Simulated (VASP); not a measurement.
# Te2Mo in VASP: further runs, part 2 of 2

VASP 6.6.1. The steps go on from the part before.

## 4. Single point, HSE06

File POSCAR:

```
Te2Mo
1.0
    3.5613614769      0.0000000000      0.0000000000
   -1.7806807384      3.0842295110      0.0000000000
    0.0000000000      0.0000000000     31.5341825584
Mo Te
1 2
Direct
    0.3333333333      0.6666666667      0.2854045759
    0.6666666667      0.3333333333      0.3421377290
    0.6666666667      0.3333333333      0.2286714228
```

File INCAR.step1:

```
SYSTEM = Te2Mo
PREC = Accurate ; ENCUT = 520
EDIFF = 1E-5 ; ISMEAR = 1
SIGMA = 0.05 ; LREAL = .False.
LASPH = .True. ; NELM = 60
ALGO = Normal ; ISIF = 2
LWAVE = .True. ; LCHARG = .False.
LDIPOL = .True. ; IDIPOL = 3
DIPOL = 0.5 0.5 0.285 ; NBANDS = 20
GGA = PE
```

File INCAR.step2:

```
SYSTEM = Te2Mo
PREC = Accurate ; ENCUT = 520
EDIFF = 1E-6 ; ISMEAR = 1
SIGMA = 0.05 ; LREAL = .False.
LASPH = .True. ; NELM = 60
ALGO = Normal ; ISIF = 2
LWAVE = .False. ; LCHARG = .False.
LDIPOL = .True. ; IDIPOL = 3
DIPOL = 0.5 0.5 0.285 ; GGA = PE
LHFCALC = .True. ; HFSCREEN = 0.2079
PRECFOCK = Normal ; NBANDS = 20
ISTART = 1
```

File KPOINTS:

```
regular mesh
0
Gamma
  6 6 1
  0 0 0
```

Potentials or basis: VASP PAW PBE potentials, release 64 (Mo_sv, Te).

Started as:

```sh
cat potpaw_PBE.64/Mo_sv/POTCAR potpaw_PBE.64/Te/POTCAR > POTCAR
cp INCAR.step1 INCAR
mpirun -np 1 vasp_std > vasp.out
cp INCAR.step2 INCAR
mpirun -np 1 vasp_std > vasp.out
```

OUTCAR:

```text
SYSTEM = Te2Mo
   PREC = Accurate
   ENCUT = 520
   EDIFF = 1E-6
   ISMEAR = 1
   LREAL = .False.
   LASPH = .True.
   NELM = 60
   ISIF = 2
   GGA = PE
   LHFCALC = .True.
   HFSCREEN = 0.2079
   PRECFOCK = Normal
   ISTART = 1

 ion  position               nearest neighbor table
   1  0.333  0.667  0.285-   2 2.73   3 2.73   2 2.73   3 2.73   2 2.73   3 2.73
   2  0.667  0.333  0.342-   1 2.73   1 2.73   1 2.73   3 3.58
   3  0.667  0.333  0.229-   1 2.73   1 2.73   1 2.73   2 3.58

  LATTYP: Found a hexagonal cell.
 ALAT       =     3.5613614769
 C/A-ratio  =     8.8545301461

  Lattice vectors:

 A1 = (   3.5613614769,   0.0000000000,   0.0000000000)
 A2 = (  -1.7806807384,   3.0842295110,   0.0000000000)
 A3 = (   0.0000000000,   0.0000000000,  31.5341825584)

Analysis of symmetry for initial positions (statically):
=====================================================================
 Subroutine PRICEL returns:
 Original cell was already a primitive cell.

 Routine SETGRP: Setting up the symmetry group for a
 hexagonal supercell.

 Subroutine GETGRP returns: Found 12 space group operations
 (whereof  6 operations were pure point group operations)
 out of a pool of 24 trial point group operations.

The static configuration has the point symmetry C_3v.
 The point group associated with its full space group is D_3h.

Analysis of symmetry for dynamics (positions and initial velocities):
=====================================================================
 Subroutine PRICEL returns:
 Original cell was already a primitive cell.

 Routine SETGRP: Setting up the symmetry group for a
 hexagonal supercell.

 Subroutine GETGRP returns: Found 12 space group operations
 (whereof  6 operations were pure point group operations)
 out of a pool of 24 trial point group operations.

The dynamic configuration has the point symmetry C_3v.
 The point group associated with its full space group is D_3h.

 Subroutine INISYM returns: Found 12 space group operations
 (whereof  6 operations are pure point group operations),
 and found     1 'primitive' translations

----------------------------------------------------------------------------------------

                                     Primitive cell

  volume of cell :     346.3732

  direct lattice vectors                    reciprocal lattice vectors
     3.561361477  0.000000000  0.000000000     0.280791491  0.162115043  0.000000000
    -1.780680738  3.084229511  0.000000000     0.000000000  0.324230086  0.000000000
     0.000000000  0.000000000 31.534182558     0.000000000  0.000000000  0.031711620

  length of vectors
     3.561361477  3.561361477 31.534182558     0.324230086  0.324230086  0.031711620

  position of ions in fractional coordinates (direct lattice)
     0.333333333  0.666666667  0.285404576
     0.666666667  0.333333333  0.342137729
     0.666666667  0.333333333  0.228671423

  ion indices of the primitive-cell ions
   primitive index   ion index
                 1           1
                 2           2
                 3           3

----------------------------------------------------------------------------------------

 KPOINTS: regular mesh

Automatic generation of k-mesh.
 Grid dimensions read from file:
 generate k-points for:    6    6    1

[... 30 lines left out ...]
   dimension x,y,z NGX =    28 NGY =   28 NGZ =  240
   dimension x,y,z NGXF=    56 NGYF=   56 NGZF=  480
   ions per type =               1   2
   NGX,Y,Z   is equivalent  to a cutoff of  13.07, 13.07, 12.65 a.u.
   NGXF,Y,Z  is equivalent  to a cutoff of  26.14, 26.14, 25.31 a.u.
 SYSTEM =  Te2Mo
   PREC   = accura    normal or accurate (medium, high low for compatibility)
   ISTART =      1    job   : 0-new  1-cont  2-samecut
   ICHARG =      0    charge: 1-file 2-atom 10-const
   ISPIN  =      1    spin polarized calculation?
   LNONCOLLINEAR =      F non collinear calculations
   LSORBIT =      F    spin-orbit coupling
   LASPH  =      T    aspherical Exc in radial PAW
   ENCUT  =  520.0 eV  38.22 Ry    6.18 a.u.   6.62  6.62 58.63*2*pi/ulx,y,z
   NELM   =     60;   NELMIN=  2; NELMDL=  0     # of ELM steps
   EDIFF  = 0.1E-05   stopping-criterion for ELM
   LREAL  =      F    real-space projection
   EDIFFG = 0.1E-04   stopping-criterion for IOM
   NSW    =      0    number of steps for IOM
   IBRION =     -1    ionic relax: 0-MD 1-quasi-New 2-CG
   NFREE  =      0    steps in history (QN), initial steepest desc. (CG)
   ISIF   =      2    stress and relaxation
   ISYM   =      3    0-nonsym 1-usesym 2-fastsym
   POTIM  = 0.5000    time-step for ionic-motion
   TEBEG  =    0.0;   TEEND  =   0.0 temperature during run
   PSTRESS=    0.0 pullay stress
   NELECT =      26.0000    total number of electrons
   NUPDOWN=      -1.0000    fix difference up-down
   EMIN   =  10.00;   EMAX   =-10.00  energy-range for DOS
   EFERMI =   0.00;   METHOD = LEGACY
   ISMEAR =     1;   SIGMA  =   0.05  broadening in eV -4-tet -1-fermi 0-gaus
   EFERMI_NEDOS =   21; number of points for ismear=-14 and -15
   IALGO  =     38    algorithm
   IMIX   =      1    mixing-type and parameters
     AMIX     =   0.40;   BMIX     =  1.00
     AMIX_MAG =   1.60;   BMIX_MAG =  1.00
  volume/ion in A,a.u.               =     115.46       779.15
  Fermi-wavevector in a.u.,A,eV,Ry     =   0.690586  1.305019  6.488743  0.476909
  Thomas-Fermi vector in A             =   1.771996
   LORBIT       =      0    0 simple, 1 ext, 2 COOP (PROOUT), +10 PAW based schemes
   GGA     = PE    functional components
   LHFCALC =     T    Hartree Fock is set to
   PRECFOCK=normal    Normal, Fast or Accurate (Low or Medium for compatibility)
   ENCUT4O =  -1.0   cutoff for four orbital integrals eV
   NKREDX  =     1    reduce k-point grid by
   NKREDY  =     1    reduce k-point grid by
   NKREDZ  =     1    reduce k-point grid by
   AEXX    =    0.2500 exact exchange contribution
   HFSCREEN=    0.2079 screening length (either q_TF or 0.3 A-1)
   HFSCREENC=   0.2079 screening length for correlation (either q_TF or 0.3 A-1)
   ENCUTFOCK=  -1.0 apply spherical cutoff to Coloumb kernel
   IVDW    =     0    specifies the selected vdW correction
   LEPSILON=     F    determine dielectric tensor
   LRPA    =     F    only Hartree local field effects (RPA)
 non-spin polarized calculation
 Methfessel and Paxton  Order N= 1 SIGMA  =   0.05
  energy-cutoff  :      520.00
  volume of cell :      346.37
 maximum number of plane-waves:      9441
 NGX is ok and might be reduce to    28
  NGX = 20; NGY = 20; NGZ =180

 number of electron      26.0000001 magnetization

 dipolmoment           0.000000      0.000000     -0.000004 electrons x Angstroem

 Free energy of the ion-electron system (eV)
  ---------------------------------------------------
  ext. energy  EPLUGINS =         0.00000000
  ---------------------------------------------------
  free energy    TOTEN  =       -21.79374140 eV

  energy without entropy =      -21.79390246  energy(sigma->0) =      -21.79379509

 E-fermi :  -2.4029     XC(G=0):  -2.2264

 val. band max:       -2.4449490062   @ k =   0.3333   0.3333   0.0000
 cond. band min:      -0.9915206394   @ k =   0.3333   0.3333   0.0000
 fundamental gap:      1.4534283668
 Fermi energy:        -2.4028548955

 k-point     1 :       0.0000    0.0000    0.0000
  band No.  band energies     occupation
      1     -67.1904      2.00000
      2     -39.9192      2.00000
      3     -39.8008      2.00000
      4     -39.8008      2.00000
      5     -16.2837      2.00000
      6     -15.1736      2.00000
[... 150 lines left out ...]
     19       3.4527      0.00000
     20       5.5758      0.00000

------------------------ aborting loop because EDIFF is reached ----------------------------------------

 vacuum level on the upper side and lower side of the slab       (xc-potential included)        -0.000        -0.000

  FORCE on cell =-STRESS in cart. coord.  units (eV):
  Direction    XX          YY          ZZ          XY          YZ          ZX
  --------------------------------------------------------------------------------------
  -------------------------------------------------------------------------------------
  Total       -1.5543024     -1.5543024     -1.0843479     -0.0000000      0.0000000      0.0000000
  in kB       -7.1895513     -7.1895513     -5.0157385     -0.0000000      0.0000000      0.0000000
  external PRESSURE =      -6.4649471 kB  Pullay stress =       0.0000000 kB

 VOLUME and BASIS-vectors are now :
 -----------------------------------------------------------------------------
  energy-cutoff  :      520.00
  volume of cell :      346.37
      direct lattice vectors                 reciprocal lattice vectors
     3.561361477  0.000000000  0.000000000     0.280791491  0.162115043  0.000000000
    -1.780680738  3.084229511  0.000000000     0.000000000  0.324230086  0.000000000
     0.000000000  0.000000000 31.534182558     0.000000000  0.000000000  0.031711620

 POSITION                                       TOTAL-FORCE (eV/Angst)
 -----------------------------------------------------------------------------------
     -0.00000      2.05615      9.00000        -0.000000      0.000000     -0.000000
      1.78068      1.02808     10.78903         0.000000     -0.000000     -0.304458
      1.78068      1.02808      7.21097         0.000000     -0.000000      0.304458
 -----------------------------------------------------------------------------------
    total drift:                               -0.000002      0.000005     -0.000010

  FREE ENERGIE OF THE ION-ELECTRON SYSTEM (eV)
  ---------------------------------------------------
  free  energy   TOTEN  =       -21.7937414021 eV

  energy  without entropy=      -21.7939024550  energy(sigma->0) =      -21.79379509

 vacuum level on the upper side and lower side of the slab         2.790         2.790
```

It took 38 min on 1 thread of Oxide Virtual Turin-like, shared host; peak memory 0.6 GiB.

Results:

```yaml
Free_energy: -21.7937 eV
Largest_force: 0.304 eV/Å
Band_gap_on_the_k_mesh: 1.45 eV
```

Forces on the atoms (eV/Å):
```
Mo   0.000  0.000  0.000
Te   0.000  0.000 -0.304
Te   0.000  0.000  0.304
```

Caveat: the PAW data sets were made with another functional, which shifts forces and pressure a little; spin-orbit coupling is left out, which moves the levels of the heavy elements.

## 5. Summary

```tsv
level	smearing	share of exact exchange	screening parameter	gap on the mesh (eV)	largest force (eV/Å)
PBE-based global hybrid with 15 % exact exchange	gaussian 0.01 eV	0.15	-	1.69	0.08
PBE-based global hybrid with 10 % exact exchange	gaussian 0.01 eV	0.1	-	1.48	0.03
HSE06	methfessel-paxton 0.05 eV	0.25	0.2079 1/Å	1.45	0.30
```

Alike in all rows: task single point; potentials or basis VASP PAW PBE potentials, release 64 (Mo_sv, Te); no spin polarisation; cell as given; k mesh 6 × 6 × 1; cutoff (eV) 520.

On the cell as given the gap runs from 1.45 eV (HSE06) to 1.69 eV (PBE-based global hybrid with 15 % exact exchange).

Caveats: the PAW data sets were made with another functional, which shifts forces and pressure a little; spin-orbit coupling is left out, which moves the levels of the heavy elements.

Total energies depend on the potentials used, so only differences within one code and one set of settings carry meaning.
